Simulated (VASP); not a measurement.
# Au (R-3m) in VASP: notebook

Au is run at these levels: r2SCAN; tasks: single point.

Program: VASP 6.6.1. These are calculated values, not measurements. Logs are shortened: lines on timing, memory, paths and dates and some standing lists are left out, and cuts for length are marked.

## Step 1: The cell of the first run

It takes space group R-3m (No. 166, trigonal). The conventional cell has a = 2.296 Å, b = 2.296 Å, c = 11.248 Å, α = 90.00°, β = 90.00°, γ = 120.00°. Au (site symmetry -3m) has 6 Au at 2.30 Å within 3.0 Å.

## Step 2: Single point, r2SCAN

The input, POSCAR:

```
Au
1.0
    1.0823429506      2.7058573765      2.7058573765
    2.7058573765      1.0823429506      2.7058573765
    2.7058573765      2.7058573765      1.0823429506
Au
1
Direct
    0.0000000000      0.0000000000      0.0000000000
```

The input, INCAR.step1:

```
PREC = Accurate
ENCUT = 520
ISMEAR = 0
SIGMA = 0.15
LREAL = False
LASPH = True
NELM = 60
NBANDS = 12
GGA = PE
ALGO = Normal
EDIFF = 1E-4
LWAVE = True
LCHARG = False
```

The input, INCAR.step2:

```
PREC = Accurate
ENCUT = 520
EDIFF = 1E-6
ISMEAR = 0
SIGMA = 0.15
LREAL = False
LASPH = True
NELM = 60
ALGO = Normal
ISIF = 2
LWAVE = False
LCHARG = False
METAGGA = R2SCAN
LMIXTAU = True
NBANDS = 12
ISTART = 1
```

The input, KPOINTS:

```
regular mesh
0
Gamma
  22 22 22
```

Potentials or basis: VASP PAW PBE potentials, release 64 (Au).

Command:

```bash
$ cat potpaw_PBE.64/Au/POTCAR > POTCAR
$ cp INCAR.step1 INCAR
$ mpirun -np 1 vasp_std > vasp.out
$ cp INCAR.step2 INCAR
$ mpirun -np 1 vasp_std > vasp.out
```

OUTCAR:

```text
PREC = Accurate
   ENCUT = 520
   EDIFF = 1E-6
   ISMEAR = 0
   LREAL = False
   LASPH = True
   NELM = 60
   ISIF = 2
   METAGGA = R2SCAN
   ISTART = 1

 ion  position               nearest neighbor table
   1  0.000  0.000  0.000-

  LATTYP: Found a trigonal (rhomboedric) cell.
 ALAT       =     3.9767819335
 COS(alpha) =     0.8333333333

  Lattice vectors:

 A1 = (   1.0823429506,   2.7058573765,   2.7058573765)
 A2 = (   2.7058573765,   1.0823429506,   2.7058573765)
 A3 = (   2.7058573765,   2.7058573765,   1.0823429506)

Analysis of symmetry for initial positions (statically):
=====================================================================
 Subroutine PRICEL returns:
 Original cell was already a primitive cell.

 Routine SETGRP: Setting up the symmetry group for a
 trigonal (rhombohedral) supercell.

 Subroutine GETGRP returns: Found 12 space group operations
 (whereof 12 operations were pure point group operations)
 out of a pool of 12 trial point group operations.

The static configuration has the point symmetry D_3d.

Analysis of symmetry for dynamics (positions and initial velocities):
=====================================================================
 Subroutine PRICEL returns:
 Original cell was already a primitive cell.

 Routine SETGRP: Setting up the symmetry group for a
 trigonal (rhombohedral) supercell.

 Subroutine GETGRP returns: Found 12 space group operations
 (whereof 12 operations were pure point group operations)
 out of a pool of 12 trial point group operations.

The dynamic configuration has the point symmetry D_3d.

 Subroutine INISYM returns: Found 12 space group operations
 (whereof 12 operations are pure point group operations),
 and found     1 'primitive' translations

----------------------------------------------------------------------------------------

                                     Primitive cell

  volume of cell :      17.1170

  direct lattice vectors                    reciprocal lattice vectors
     1.082342951  2.705857377  2.705857377    -0.359302833  0.256644881  0.256644881
     2.705857377  1.082342951  2.705857377     0.256644881 -0.359302833  0.256644881
     2.705857377  2.705857377  1.082342951     0.256644881  0.256644881 -0.359302833

  length of vectors
     3.976781934  3.976781934  3.976781934     0.510716865  0.510716865  0.510716865

  position of ions in fractional coordinates (direct lattice)
     0.000000000  0.000000000  0.000000000

  ion indices of the primitive-cell ions
   primitive index   ion index
                 1           1

----------------------------------------------------------------------------------------

 KPOINTS: regular mesh

Automatic generation of k-mesh.
 Grid dimensions read from file:
 generate k-points for:   22   22   22

 Generating k-lattice:

  Cartesian coordinates                     Fractional coordinates (reciprocal lattice)
    -0.016331947  0.011665676  0.011665676     0.045454545  0.000000000  0.000000000
     0.011665676 -0.016331947  0.011665676     0.000000000  0.045454545  0.000000000
     0.011665676  0.011665676 -0.016331947     0.000000000  0.000000000  0.045454545

  Length of vectors
     0.023214403  0.023214403  0.023214403

  Shift w.r.t. Gamma in fractional coordinates (k-lattice)
     0.000000000  0.000000000  0.000000000

 Subroutine IBZKPT returns following result:
 ===========================================

 Found   1024 irreducible k-points:

 Following reciprocal coordinates:
            Coordinates               Weight
  0.000000  0.000000  0.000000      1.000000
  0.045455 -0.000000 -0.000000      6.000000
  0.090909 -0.000000 -0.000000      6.000000
  0.136364 -0.000000 -0.000000      6.000000
  0.181818 -0.000000 -0.000000      6.000000
  0.227273 -0.000000 -0.000000      6.000000
[... 16 lines left out ...]
  0.500000  0.045455  0.000000     12.000000
 -0.454545  0.045455  0.000000     12.000000
 [... further k-points ...]
   k-points           NKPTS =   1024   k-points in BZ     NKDIM =   1024   number of bands    NBANDS=     12
   number of dos      NEDOS =    301   number of ions     NIONS =      1
   total plane-waves  NPLWV =  27000
   dimension x,y,z NGX =    30 NGY =   30 NGZ =   30
   dimension x,y,z NGXF=    60 NGYF=   60 NGZF=   60
   ions per type =               1
   NGX,Y,Z   is equivalent  to a cutoff of  12.54, 12.54, 12.54 a.u.
   NGXF,Y,Z  is equivalent  to a cutoff of  25.08, 25.08, 25.08 a.u.
 SYSTEM =  unknown system
   PREC   = accura    normal or accurate (medium, high low for compatibility)
   ISTART =      1    job   : 0-new  1-cont  2-samecut
   ICHARG =      0    charge: 1-file 2-atom 10-const
   ISPIN  =      1    spin polarized calculation?
   LNONCOLLINEAR =      F non collinear calculations
   LSORBIT =      F    spin-orbit coupling
   LASPH  =      T    aspherical Exc in radial PAW
   ENCUT  =  520.0 eV  38.22 Ry    6.18 a.u.   7.39  7.39  7.39*2*pi/ulx,y,z
   NELM   =     60;   NELMIN=  2; NELMDL=  0     # of ELM steps
   EDIFF  = 0.1E-05   stopping-criterion for ELM
   LREAL  =      F    real-space projection
   EDIFFG = 0.1E-04   stopping-criterion for IOM
   NSW    =      0    number of steps for IOM
   IBRION =     -1    ionic relax: 0-MD 1-quasi-New 2-CG
   NFREE  =      0    steps in history (QN), initial steepest desc. (CG)
   ISIF   =      2    stress and relaxation
   ISYM   =      2    0-nonsym 1-usesym 2-fastsym
   POTIM  = 0.5000    time-step for ionic-motion
   TEBEG  =    0.0;   TEEND  =   0.0 temperature during run
   PSTRESS=    0.0 pullay stress
   NELECT =      11.0000    total number of electrons
   NUPDOWN=      -1.0000    fix difference up-down
   EMIN   =  10.00;   EMAX   =-10.00  energy-range for DOS
   EFERMI =   0.00;   METHOD = LEGACY
   ISMEAR =     0;   SIGMA  =   0.15  broadening in eV -4-tet -1-fermi 0-gaus
   EFERMI_NEDOS =   21; number of points for ismear=-14 and -15
   IALGO  =     38    algorithm
   IMIX   =      4    mixing-type and parameters
     AMIX     =   0.40;   BMIX     =  1.00
     AMIX_MAG =   1.60;   BMIX_MAG =  1.00
  volume/ion in A,a.u.               =      17.12       115.51
  Fermi-wavevector in a.u.,A,eV,Ry     =   1.412742  2.669696 27.155058  1.995840
  Thomas-Fermi vector in A             =   2.534459
   LORBIT       =      0    0 simple, 1 ext, 2 COOP (PROOUT), +10 PAW based schemes
   METAGGA = R2SCAN    functional components
   LHFCALC =     F    Hartree Fock is set to
   AEXX    =    0.0000 exact exchange contribution
   IVDW    =     0    specifies the selected vdW correction
   LEPSILON=     F    determine dielectric tensor
   LRPA    =     F    only Hartree local field effects (RPA)
 non-spin polarized calculation
 Gauss-broadening in eV      SIGMA  =   0.15
  energy-cutoff  :      520.00
  volume of cell :       17.12
 maximum number of plane-waves:       487
 NGX is ok and might be reduce to    30

 number of electron      11.0000001 magnetization

 Free energy of the ion-electron system (eV)
  ---------------------------------------------------
  ext. energy  EPLUGINS =         0.00000000
  ---------------------------------------------------
  free energy    TOTEN  =       -47.15509191 eV

  energy without entropy =      -47.15201330  energy(sigma->0) =      -47.15355260

 E-fermi :  10.1548     XC(G=0): -12.9800

 val. band max:       10.1297534986   @ k =   0.5000   0.4545   0.0909
 cond. band min:      10.1661650540   @ k =  -0.4545   0.4545   0.3636
 fundamental gap:      0.0364115554
 Fermi energy:        10.1548431353

 k-point     1 :       0.0000    0.0000    0.0000
  band No.  band energies     occupation
      1      -3.5315      2.00000
      2       2.0690      2.00000
      3       2.3737      2.00000
      4       2.3737      2.00000
      5       7.8370      2.00000
      6       7.8370      2.00000
      7      12.2273      0.00000
      8      20.4435      0.00000
      9      26.9481      0.00000
     10      36.2172      0.00000
     11      39.2782      0.00000
     12      39.2782      0.00000

 k-point     2 :       0.0455   -0.0000   -0.0000
  band No.  band energies     occupation
      1      -3.3778      2.00000
      2       2.1270      2.00000
      3       2.2773      2.00000
      4       2.4907      2.00000
      5       7.4531      2.00000
      6       7.8027      2.00000
      7      12.6383      0.00000
      8      20.4930      0.00000
      9      27.2376      0.00000
     10      36.2844      0.00000
     11      38.2336      0.00000
     12      39.3377      0.00000

 k-point     3 :       0.0909   -0.0000   -0.0000
  band No.  band energies     occupation
      1      -2.9365      2.00000
      2       2.0239      2.00000
      3       2.3000      2.00000
      4       2.8381      2.00000
      5       6.5831      2.00000
      6       7.7035      2.00000
      7      13.5810      0.00000
      8      20.6485      0.00000
      9      28.0691      0.00000
     10      36.3177      0.00000
     11      36.4711      0.00000
     12      39.4771      0.00000

 k-point     4 :       0.1364   -0.0000   -0.0000
  band No.  band energies     occupation
      1      -2.2860      2.00000
      2       1.7337      2.00000
      3       2.5796      2.00000
      4       3.4053      2.00000
      5       5.5684      2.00000
      6       7.5500      2.00000
      7      14.6907      0.00000
      8      20.9305      0.00000
      9      29.3175      0.00000
     10      34.4052      0.00000
     11      36.4334      0.00000
     12      38.8527      0.00000

 k-point     5 :       0.1818   -0.0000   -0.0000
  band No.  band energies     occupation
      1      -1.6433      2.00000
      2       1.6673      2.00000
      3       2.9494      2.00000
      4       4.1733      2.00000
      5       4.5687      2.00000
      6       7.3575      2.00000
      7      15.7764      0.00000
      8      21.3659      0.00000
      9      30.5451      0.00000
     10      32.7005      0.00000
     11      35.6183      0.00000
     12      37.6508      0.00000
[... 228 lines left out ...]
      1      -2.3103      2.00000
      2       1.2352      2.00000
      3       5.2524      2.00000
      4       6.3559      2.00000
      5       7.3396      2.00000
      6       9.8396      1.99704
      7      18.6607      0.00000
      8      22.2908      0.00000
      9      24.9601      0.00000
     10      29.6970      0.00000
     11      32.3992      0.00000
     12      33.2521      0.00000

 k-point    22 :       0.4545    0.0455   -0.0000
  band No.  band energies     occupation
      1      -2.5489      2.00000
      2       0.9153      2.00000
      3       5.6250      2.00000
      4       6.2405      2.00000
      5       8.6415      2.00000
      6      11.1833      0.00000
      7      19.1141      0.00000
      8      20.4502      0.00000
      9      25.3408      0.00000
     10      28.6778      0.00000
     11      31.7760      0.00000
     12      32.3397      0.00000

 k-point    23 :       0.5000    0.0455    0.0000
  band No.  band energies     occupation
      1      -2.6727      2.00000
      2       0.7553      2.00000
      3       5.8168      2.00000
      4       6.1811      2.00000
      5       9.3603      2.00000
      6      12.1875      0.00000
      7      19.1640      0.00000
      8      19.5257      0.00000
      9      25.5158      0.00000
     10      27.8729      0.00000
     11      31.1761      0.00000
     12      32.2175      0.00000

 k-point    24 :      -0.4545    0.0455    0.0000
  band No.  band energies     occupation
      1      -2.6730      2.00000
      2       0.7590      2.00000
      3       5.8006      2.00000
      4       6.1814      2.00000
      5       9.3522      2.00000
      6      12.1642      0.00000
      7      19.1055      0.00000
      8      19.8274      0.00000
      9      25.3478      0.00000
     10      27.8004      0.00000
     11      31.1396      0.00000
     12      32.1110      0.00000

 [... further k-points ...]

------------------------ aborting loop because EDIFF is reached ----------------------------------------

  FORCE on cell =-STRESS in cart. coord.  units (eV):
  Direction    XX          YY          ZZ          XY          YZ          ZX
  --------------------------------------------------------------------------------------
  -------------------------------------------------------------------------------------
  Total       16.2142575     16.2142575     16.2142575     -8.1256683     -8.1256683     -8.1256683
  in kB     1517.6764665   1517.6764665   1517.6764665   -760.5735578   -760.5735578   -760.5735578
  external PRESSURE =    1517.6764665 kB  Pullay stress =       0.0000000 kB

 VOLUME and BASIS-vectors are now :
 -----------------------------------------------------------------------------
  energy-cutoff  :      520.00
  volume of cell :       17.12
      direct lattice vectors                 reciprocal lattice vectors
     1.082342951  2.705857377  2.705857377    -0.359302833  0.256644881  0.256644881
     2.705857377  1.082342951  2.705857377     0.256644881 -0.359302833  0.256644881
     2.705857377  2.705857377  1.082342951     0.256644881  0.256644881 -0.359302833

 POSITION                                       TOTAL-FORCE (eV/Angst)
 -----------------------------------------------------------------------------------
      0.00000      0.00000      0.00000         0.000000      0.000000      0.000000
 -----------------------------------------------------------------------------------
    total drift:                               -0.000000     -0.000000     -0.000000

  FREE ENERGIE OF THE ION-ELECTRON SYSTEM (eV)
  ---------------------------------------------------
  free  energy   TOTEN  =       -47.1550919057 eV

  energy  without entropy=      -47.1520132976  energy(sigma->0) =      -47.15355260
```

Run time: 67 min. Hardware: 1 thread of Intel Xeon 8259CL, shared host; peak memory 0.32 GiB.

What came out:

```
Free energy            : -47.1551 eV
Pressure               : 151.8 GPa
Band gap on the k mesh : zero (an odd number of electrons rules out a gap without spin polarisation)
```

Levels at points of the mesh, in eV from the Fermi level:
```csv
k point,band 4,band 5,band 6,band 7,band 8,band 9
"(0.00, 0.00, 0.00)",-7.78,-2.32,-2.32,2.07,10.29,16.79
"(0.50, 0.00, 0.00)",-3.84,0.20,1.29,8.89,9.30,15.16
"(0.50, 0.50, 0.00)",-3.78,0.20,1.89,7.04,9.81,14.20
"(0.50, 0.50, 0.50)",-5.67,-3.51,-2.30,-2.30,15.22,16.73
```

Caveat: the cell stands under pressure; the PAW data sets were made with another functional, which shifts forces and pressure a little; spin-orbit coupling is left out, which moves the levels of the heavy elements.

## Step 3: Single point, r2SCAN

The input, POSCAR:

```
Au
1.0
   -0.4432888147      1.8495843649      1.8495843649
    1.8495843649     -0.4432888147      1.8495843649
    1.8495843649      1.8495843649     -0.4432888147
Au
1
Direct
    0.0000000000      0.0000000000      0.0000000000
```

The input, INCAR.step1:

```
SYSTEM = Au
PREC = Accurate
ENCUT = 520
ISMEAR = 0
SIGMA = 0.15
LREAL = .FALSE.
LASPH = .TRUE.
NELM = 100
NBANDS = 12
GGA = PE
ALGO = Normal
EDIFF = 1E-4
LWAVE = .TRUE.
LCHARG = .FALSE.
```

The input, INCAR.step2:

```
SYSTEM = Au
PREC = Accurate
ENCUT = 520
EDIFF = 1E-6
ISMEAR = 0
SIGMA = 0.15
LREAL = .FALSE.
LASPH = .TRUE.
NELM = 100
ALGO = Normal
ISIF = 2
LWAVE = .FALSE.
LCHARG = .FALSE.
METAGGA = R2SCAN
LMIXTAU = .TRUE.
NBANDS = 12
ISTART = 1
```

The input, KPOINTS:

```
regular mesh
0
G
  22 22 22
  0 0 0
```

Potentials or basis: VASP PAW PBE potentials, release 64 (Au).

Command:

```bash
$ cat potpaw_PBE.64/Au/POTCAR > POTCAR
$ cp INCAR.step1 INCAR
$ mpirun -np 1 vasp_std > vasp.out
$ cp INCAR.step2 INCAR
$ mpirun -np 1 vasp_std > vasp.out
```

OUTCAR:

```text
SYSTEM = Au
   PREC = Accurate
   ENCUT = 520
   EDIFF = 1E-6
   ISMEAR = 0
   LREAL = .FALSE.
   LASPH = .TRUE.
   NELM = 100
   ISIF = 2
   METAGGA = R2SCAN
   ISTART = 1

 ion  position               nearest neighbor table
   1  0.000  0.000  0.000-

  LATTYP: Found a trigonal (rhomboedric) cell.
 ALAT       =     2.6530038860
 COS(alpha) =     0.2530624440

  Lattice vectors:

 A1 = (  -0.4432888147,   1.8495843649,   1.8495843649)
 A2 = (   1.8495843649,  -0.4432888147,   1.8495843649)
 A3 = (   1.8495843649,   1.8495843649,  -0.4432888147)

Analysis of symmetry for initial positions (statically):
=====================================================================
 Subroutine PRICEL returns:
 Original cell was already a primitive cell.

 Routine SETGRP: Setting up the symmetry group for a
 trigonal (rhombohedral) supercell.

 Subroutine GETGRP returns: Found 12 space group operations
 (whereof 12 operations were pure point group operations)
 out of a pool of 12 trial point group operations.

The static configuration has the point symmetry D_3d.

Analysis of symmetry for dynamics (positions and initial velocities):
=====================================================================
[... 170 lines left out ...]
      6       6.6057      2.00000
      7      23.8509      0.00000
      8      25.8625      0.00000
      9      25.8625      0.00000
     10      32.5809      0.00000
     11      35.0516      0.00000
     12      35.0516      0.00000
[... 331 lines left out ...]
 k-point    24 :      -0.4545    0.0455    0.0000
  band No.  band energies     occupation
      1       1.4951      2.00000
      2       2.6317      2.00000
      3       5.6987      2.00000
      4       6.4019      2.00000
      5       6.4570      2.00000
      6       7.8283      2.00000
      7      12.3048      0.00000
      8      25.3665      0.00000
      9      26.3362      0.00000
     10      32.0110      0.00000
     11      33.9627      0.00000
     12      35.1975      0.00000

 [... further k-points ...]

------------------------ aborting loop because EDIFF is reached ----------------------------------------

  FORCE on cell =-STRESS in cart. coord.  units (eV):
  Direction    XX          YY          ZZ          XY          YZ          ZX
  --------------------------------------------------------------------------------------
  -------------------------------------------------------------------------------------
  Total        1.9585565      1.9585565      1.9585565      0.4785860      0.4785860      0.4785860
  in kB      183.3235424    183.3235424    183.3235424     44.7962988     44.7962988     44.7962988
  external PRESSURE =     183.3235424 kB  Pullay stress =       0.0000000 kB

 VOLUME and BASIS-vectors are now :
 -----------------------------------------------------------------------------
  energy-cutoff  :      520.00
  volume of cell :       17.12
      direct lattice vectors                 reciprocal lattice vectors
    -0.443288815  1.849584365  1.849584365    -0.188377136  0.247756885  0.247756885
     1.849584365 -0.443288815  1.849584365     0.247756885 -0.188377136  0.247756885
     1.849584365  1.849584365 -0.443288815     0.247756885  0.247756885 -0.188377136

 POSITION                                       TOTAL-FORCE (eV/Angst)
 -----------------------------------------------------------------------------------
      0.00000      0.00000      0.00000         0.000000     -0.000000     -0.000000
 -----------------------------------------------------------------------------------
    total drift:                               -0.000000     -0.000000     -0.000000

  FREE ENERGIE OF THE ION-ELECTRON SYSTEM (eV)
  ---------------------------------------------------
  free  energy   TOTEN  =       -50.4018142535 eV

  energy  without entropy=      -50.3995097614  energy(sigma->0) =      -50.40066201
```

Run time: 22 min. Hardware: 1 thread of Intel Xeon 8259CL, shared host; peak memory 0.27 GiB.

Results:

```
Free energy            : -50.4018 eV
Pressure               : 18.3 GPa
Band gap on the k mesh : zero (an odd number of electrons rules out a gap without spin polarisation)
```

Stress tensor (GPa, compression positive):
```
18.33  4.48  4.48
 4.48 18.33  4.48
 4.48  4.48 18.33
```

Caveat: the cell stands under pressure; the PAW data sets were made with another functional, which shifts forces and pressure a little; spin-orbit coupling is left out, which moves the levels of the heavy elements.

The gap in the log of VASP goes by the Fermi energy; the results here count the filled bands.